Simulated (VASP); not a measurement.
# GaAs (Imm2) in VASP: notebook

Runs on GaAs. Level: PBE. Tasks: single point.

Everything below comes from runs of VASP 6.6.1. Logs are shortened: lines on timing, memory, paths and dates and some standing lists are left out, and cuts for length are marked.

**1. The cell of the first run**

Symmetry: Imm2, No. 44, orthorhombic system. Conventional cell: a = 3.946 Å, b = 4.214 Å, c = 5.960 Å, α = 90.00°, β = 90.00°, γ = 90.00°. Within 3.3 Å of Ga (site symmetry mm2) lie 4 As at 2.47 to 2.58 Å. As (site symmetry mm2) has 4 Ga at 2.47 to 2.58 Å within 3.3 Å.

**2. Single point, PBE**

The input, INCAR:

```
SYSTEM = GaAs
  ALGO = Normal
  EDIFF = 1E-6
  ENCUT = 500
  GGA = PE
  GGA_COMPAT = .FALSE.
  ISIF = 2
  ISMEAR = 0
  LASPH = .TRUE.
  LCHARG = .FALSE.
  LREAL = .FALSE.
  LWAVE = .FALSE.
  NBANDS = 26
  NELM = 120
  PREC = Accurate
  SIGMA = 0.1
```

The input, KPOINTS:

```
k-points
0
G
  4 4 4
  0 0 0
```

The input, POSCAR:

```
GaAs
1.0
    4.2143259635      0.0000000000      0.0000000000
    0.0000000000      5.9599570072      0.0000000000
    0.0000000000      0.0000000000      3.9458147367
Ga As
2 2
Direct
    0.0000000000      0.0000000000      0.0000000000
    0.5000000000      0.5000000000      0.4999881000
    0.5000000000      0.2500000000      0.0000000000
    0.0000000000      0.7500000000      0.4999881000
```

Potentials or basis: VASP PAW PBE potentials, release 64 (Ga_d, As).

The run is started by

```console
$ cat potpaw_PBE.64/Ga_d/POTCAR potpaw_PBE.64/As/POTCAR > POTCAR
$ mpirun -np 1 vasp_std > vasp.out
```

OUTCAR:

```text
SYSTEM = GaAs
   EDIFF = 1E-6
   ENCUT = 500
   GGA = PE
   ISIF = 2
   ISMEAR = 0
   LASPH = .TRUE.
   LREAL = .FALSE.
   NELM = 120
   PREC = Accurate

 ion  position               nearest neighbor table
   1  0.000  0.000  0.000-   4 2.47   4 2.47   3 2.58   3 2.58
   2  0.500  0.500  0.500-   3 2.47   3 2.47   4 2.58   4 2.58
   3  0.500  0.250  0.000-   2 2.47   2 2.47   1 2.58   1 2.58
   4  0.000  0.750  0.500-   1 2.47   1 2.47   2 2.58   2 2.58

  LATTYP: Found a simple orthorhombic cell.
 ALAT       =     3.9458147367
 B/A-ratio  =     1.0680496285
 C/A-ratio  =     1.5104502884

  Lattice vectors:

 A1 = (   0.0000000000,   0.0000000000,   3.9458147367)
 A2 = (   4.2143259635,   0.0000000000,   0.0000000000)
 A3 = (   0.0000000000,   5.9599570072,   0.0000000000)

Analysis of symmetry for initial positions (statically):
=====================================================================
 Subroutine PRICEL returns:
 Original cell was already a primitive cell.

 Routine SETGRP: Setting up the symmetry group for a
 simple orthorhombic supercell.

 Subroutine GETGRP returns: Found  4 space group operations
 (whereof  2 operations were pure point group operations)
 out of a pool of  8 trial point group operations.

The static configuration has the point symmetry C_1h.
 The point group associated with its full space group is C_2v.

Analysis of symmetry for dynamics (positions and initial velocities):
=====================================================================
 Subroutine PRICEL returns:
 Original cell was already a primitive cell.

 Routine SETGRP: Setting up the symmetry group for a
 simple orthorhombic supercell.

 Subroutine GETGRP returns: Found  4 space group operations
 (whereof  2 operations were pure point group operations)
 out of a pool of  8 trial point group operations.

The dynamic configuration has the point symmetry C_1h.
 The point group associated with its full space group is C_2v.

 Subroutine INISYM returns: Found  4 space group operations
 (whereof  2 operations are pure point group operations),
 and found     1 'primitive' translations

----------------------------------------------------------------------------------------

                                     Primitive cell

  volume of cell :      99.1078

  direct lattice vectors                    reciprocal lattice vectors
     4.214325964  0.000000000  0.000000000     0.237285869  0.000000000  0.000000000
     0.000000000  5.959957007  0.000000000     0.000000000  0.167786445  0.000000000
     0.000000000  0.000000000  3.945814737     0.000000000  0.000000000  0.253433085

  length of vectors
     4.214325964  5.959957007  3.945814737     0.237285869  0.167786445  0.253433085

  position of ions in fractional coordinates (direct lattice)
     0.000000000  0.000000000  0.000000000
     0.500000000  0.500000000  0.499988100
     0.500000000  0.250000000  0.000000000
     0.000000000  0.750000000  0.499988100

  ion indices of the primitive-cell ions
   primitive index   ion index
                 1           1
                 2           2
                 3           3
                 4           4

----------------------------------------------------------------------------------------

 KPOINTS: k-points

Automatic generation of k-mesh.
 Grid dimensions read from file:
 generate k-points for:    4    4    4

 Generating k-lattice:

  Cartesian coordinates                     Fractional coordinates (reciprocal lattice)
     0.059321467  0.000000000  0.000000000     0.250000000  0.000000000  0.000000000
     0.000000000  0.041946611  0.000000000     0.000000000  0.250000000  0.000000000
     0.000000000  0.000000000  0.063358271     0.000000000  0.000000000  0.250000000

  Length of vectors
     0.059321467  0.041946611  0.063358271

  Shift w.r.t. Gamma in fractional coordinates (k-lattice)
     0.000000000  0.000000000  0.000000000

 Subroutine IBZKPT returns following result:
 ===========================================

 Found     27 irreducible k-points:

 Following reciprocal coordinates:
            Coordinates               Weight
  0.000000  0.000000  0.000000      1.000000
  0.250000  0.000000  0.000000      2.000000
  0.500000  0.000000  0.000000      1.000000
  0.000000  0.250000  0.000000      2.000000
  0.250000  0.250000  0.000000      4.000000
  0.500000  0.250000  0.000000      2.000000
[... 16 lines left out ...]
  0.250000  0.250000  0.500000      4.000000
  0.500000  0.250000  0.500000      2.000000
 [... further k-points ...]
   k-points           NKPTS =     27   k-points in BZ     NKDIM =     27   number of bands    NBANDS=     26
   number of dos      NEDOS =    301   number of ions     NIONS =      4
   total plane-waves  NPLWV =  46080
   dimension x,y,z NGX =    32 NGY =   48 NGZ =   30
   dimension x,y,z NGXF=    64 NGYF=   96 NGZF=   60
   ions per type =               2   2
   NGX,Y,Z   is equivalent  to a cutoff of  12.62, 13.39, 12.64 a.u.
   NGXF,Y,Z  is equivalent  to a cutoff of  25.25, 26.78, 25.28 a.u.
 SYSTEM =  GaAs
   PREC   = accura    normal or accurate (medium, high low for compatibility)
   ISTART =      0    job   : 0-new  1-cont  2-samecut
   ICHARG =      2    charge: 1-file 2-atom 10-const
   ISPIN  =      1    spin polarized calculation?
   LNONCOLLINEAR =      F non collinear calculations
   LSORBIT =      F    spin-orbit coupling
   LASPH  =      T    aspherical Exc in radial PAW
   ENCUT  =  500.0 eV  36.75 Ry    6.06 a.u.   7.68 10.87  7.19*2*pi/ulx,y,z
   NELM   =    120;   NELMIN=  2; NELMDL= -5     # of ELM steps
   EDIFF  = 0.1E-05   stopping-criterion for ELM
   LREAL  =      F    real-space projection
   EDIFFG = 0.1E-04   stopping-criterion for IOM
   NSW    =      0    number of steps for IOM
   IBRION =     -1    ionic relax: 0-MD 1-quasi-New 2-CG
   NFREE  =      0    steps in history (QN), initial steepest desc. (CG)
   ISIF   =      2    stress and relaxation
   ISYM   =      2    0-nonsym 1-usesym 2-fastsym
   POTIM  = 0.5000    time-step for ionic-motion
   TEBEG  =    0.0;   TEEND  =   0.0 temperature during run
   PSTRESS=    0.0 pullay stress
   NELECT =      36.0000    total number of electrons
   NUPDOWN=      -1.0000    fix difference up-down
   EMIN   =  10.00;   EMAX   =-10.00  energy-range for DOS
   EFERMI =   0.00;   METHOD = LEGACY
   ISMEAR =     0;   SIGMA  =   0.10  broadening in eV -4-tet -1-fermi 0-gaus
   EFERMI_NEDOS =   21; number of points for ismear=-14 and -15
   IALGO  =     38    algorithm
   IMIX   =      4    mixing-type and parameters
     AMIX     =   0.40;   BMIX     =  1.00
     AMIX_MAG =   1.60;   BMIX_MAG =  1.00
  volume/ion in A,a.u.               =      24.78       167.20
  Fermi-wavevector in a.u.,A,eV,Ry     =   1.168081  2.207353 18.563974  1.364414
  Thomas-Fermi vector in A             =   2.304573
   LORBIT       =      0    0 simple, 1 ext, 2 COOP (PROOUT), +10 PAW based schemes
   GGA     = PE    functional components
   LHFCALC =     F    Hartree Fock is set to
   AEXX    =    0.0000 exact exchange contribution
   IVDW    =     0    specifies the selected vdW correction
   LEPSILON=     F    determine dielectric tensor
   LRPA    =     F    only Hartree local field effects (RPA)
 non-spin polarized calculation
 Gauss-broadening in eV      SIGMA  =   0.10
  energy-cutoff  :      500.00
  volume of cell :       99.11
 maximum number of plane-waves:      2544
 NGX is ok and might be reduce to    32
   NGX = 15   NGY = 21   NGZ = 15

 number of electron      35.9999960 magnetization

 Free energy of the ion-electron system (eV)
  ---------------------------------------------------
  ext. energy  EPLUGINS =         0.00000000
  ---------------------------------------------------
  free energy    TOTEN  =       -16.30186761 eV

  energy without entropy =      -16.30074468  energy(sigma->0) =      -16.30130615

 E-fermi :   3.2120     XC(G=0):  -9.1695

 val. band max:        3.0991757572   @ k =   0.0000   0.0000   0.0000
 cond. band min:       3.2899666940   @ k =   0.0000   0.0000   0.0000
 fundamental gap:      0.1907909368
 Fermi energy:         3.2119899697

 k-point     1 :       0.0000    0.0000    0.0000
  band No.  band energies     occupation
      1     -11.6421      2.00000
      2     -11.5684      2.00000
      3     -11.5665      2.00000
      4     -11.5595      2.00000
      5     -11.5356      2.00000
      6     -11.5227      2.00000
[... 18 lines left out ...]
     25      10.4714      0.00000
     26      12.6483      0.00000

 k-point     2 :       0.2500    0.0000    0.0000
  band No.  band energies     occupation
      1     -11.6326      2.00000
      2     -11.5815      2.00000
      3     -11.5618      2.00000
      4     -11.5581      2.00000
      5     -11.5399      2.00000
      6     -11.5333      2.00000
[... 18 lines left out ...]
     25      10.7786      0.00000
     26      10.9340      0.00000

 k-point     3 :       0.5000    0.0000    0.0000
  band No.  band energies     occupation
      1     -11.6116      2.00000
      2     -11.6116      2.00000
      3     -11.5507      2.00000
      4     -11.5507      2.00000
      5     -11.5467      2.00000
      6     -11.5467      2.00000
[... 18 lines left out ...]
     25       8.9086      0.00000
     26       8.9086      0.00000

 k-point     4 :       0.0000    0.2500    0.0000
  band No.  band energies     occupation
      1     -11.6329      2.00000
      2     -11.5814      2.00000
      3     -11.5621      2.00000
      4     -11.5542      2.00000
      5     -11.5403      2.00000
      6     -11.5282      2.00000
[... 18 lines left out ...]
     25      10.7241      0.00000
     26      11.2808      0.00000

 k-point     5 :       0.2500    0.2500    0.0000
  band No.  band energies     occupation
      1     -11.6261      2.00000
      2     -11.5898      2.00000
      3     -11.5592      2.00000
      4     -11.5558      2.00000
      5     -11.5440      2.00000
      6     -11.5378      2.00000
[... 18 lines left out ...]
     25       9.1188      0.00000
     26      10.0547      0.00000

 k-point     6 :       0.5000    0.2500    0.0000
  band No.  band energies     occupation
      1     -11.6118      2.00000
      2     -11.6118      2.00000
      3     -11.5521      2.00000
      4     -11.5521      2.00000
      5     -11.5487      2.00000
      6     -11.5487      2.00000
[... 427 lines left out ...]
 k-point    21 :       0.5000    0.0000    0.5000
  band No.  band energies     occupation
      1     -11.6476      2.00000
      2     -11.6476      2.00000
      3     -11.5300      2.00000
      4     -11.5300      2.00000
      5     -11.5292      2.00000
      6     -11.5292      2.00000
[... 18 lines left out ...]
     25      12.3257      0.00000
     26      12.3257      0.00000

 k-point    22 :       0.0000    0.2500    0.5000
  band No.  band energies     occupation
      1     -11.6283      2.00000
      2     -11.6283      2.00000
      3     -11.5488      2.00000
      4     -11.5488      2.00000
      5     -11.5425      2.00000
      6     -11.5425      2.00000
[... 18 lines left out ...]
     25      10.1979      0.00000
     26      10.1980      0.00000

 k-point    23 :       0.2500    0.2500    0.5000
  band No.  band energies     occupation
      1     -11.6357      2.00000
      2     -11.6357      2.00000
      3     -11.5412      2.00000
      4     -11.5412      2.00000
      5     -11.5372      2.00000
      6     -11.5372      2.00000
[... 18 lines left out ...]
     25       9.6360      0.00000
     26       9.6360      0.00000

 k-point    24 :       0.5000    0.2500    0.5000
  band No.  band energies     occupation
      1     -11.6433      2.00000
      2     -11.6433      2.00000
      3     -11.5356      2.00000
      4     -11.5356      2.00000
      5     -11.5302      2.00000
      6     -11.5302      2.00000
[... 18 lines left out ...]
     25      10.7131      0.00000
     26      10.7131      0.00000

 [... further k-points ...]
[... 5 lines left out ...]
  --------------------------------------------------------------------------------------
  -------------------------------------------------------------------------------------
  Total       -2.8041425     -2.2295347      1.9327204      0.0000000      0.0000000      0.0000000
  in kB      -45.3317754    -36.0426642     31.2443629      0.0000000      0.0000000      0.0000000
  external PRESSURE =     -16.7100255 kB  Pullay stress =       0.0000000 kB

 VOLUME and BASIS-vectors are now :
 -----------------------------------------------------------------------------
  energy-cutoff  :      500.00
  volume of cell :       99.11
      direct lattice vectors                 reciprocal lattice vectors
     4.214325964  0.000000000  0.000000000     0.237285869  0.000000000  0.000000000
     0.000000000  5.959957007  0.000000000     0.000000000  0.167786445  0.000000000
     0.000000000  0.000000000  3.945814737     0.000000000  0.000000000  0.253433085

 POSITION                                       TOTAL-FORCE (eV/Angst)
 -----------------------------------------------------------------------------------
      0.00000      0.00000      0.00000         0.000000      0.352898     -0.000324
      2.10716      2.97998      1.97286         0.000000      0.352898      0.000324
      2.10716      1.48999      0.00000         0.000000     -0.352898     -0.000383
      0.00000      4.46997      1.97286         0.000000     -0.352898      0.000383
 -----------------------------------------------------------------------------------
    total drift:                                0.000000      0.000101      0.000001

  FREE ENERGIE OF THE ION-ELECTRON SYSTEM (eV)
  ---------------------------------------------------
  free  energy   TOTEN  =       -16.3018676132 eV

  energy  without entropy=      -16.3007446806  energy(sigma->0) =      -16.30130615
```

It took 38 s on 1 thread of Intel Xeon 8259CL, shared host; peak memory 0.23 GiB.

Results:

| Quantity | Value |
| --- | --- |
| Free energy | -16.3019 eV |
| Pressure | -1.7 GPa |
| Largest force | 0.353 eV/Å |
| Band gap on the k mesh | 0.19 eV |

Forces in eV/Å, atoms in the order of the input:
```
Ga   0.000  0.353  0.000
Ga   0.000  0.353  0.000
As   0.000 -0.353  0.000
As   0.000 -0.353  0.000
```

Stress tensor (GPa, compression positive):
```
-4.53  0.00  0.00
 0.00 -3.60  0.00
 0.00  0.00  3.12
```

Levels at points of the mesh, in eV from the valence-band top:
| k point | band 16 | band 17 | band 18 | band 19 | band 20 | band 21 |
| --- | --- | --- | --- | --- | --- | --- |
| (0.00, 0.00, 0.00) | -0.32 | 0.00 | 0.00 | 0.19 | 1.48 | 2.22 |
| (0.50, 0.00, 0.00) | -3.09 | -0.77 | -0.77 | 2.99 | 2.99 | 5.27 |
| (0.00, 0.50, 0.00) | -1.59 | -1.10 | -1.10 | 2.15 | 2.15 | 3.09 |
| (0.50, 0.50, 0.00) | -0.99 | -0.72 | -0.72 | 0.94 | 0.94 | 4.47 |
| (0.00, 0.00, 0.50) | -3.01 | -1.02 | -1.02 | 2.32 | 2.32 | 5.18 |
| (0.50, 0.00, 0.50) | -2.41 | -2.40 | -2.40 | 1.59 | 1.59 | 1.60 |
| (0.00, 0.50, 0.50) | -1.25 | -0.96 | -0.96 | 0.57 | 0.57 | 4.38 |
| (0.50, 0.50, 0.50) | -3.09 | -2.91 | -2.91 | 3.96 | 3.96 | 4.50 |

Caveat: the stress differs along the axes, from -5 to 3 GPa; semilocal functionals underestimate gaps, and a narrow one can read as zero. A k mesh can miss the band edges.

(Part 1 of 2 ends here.)
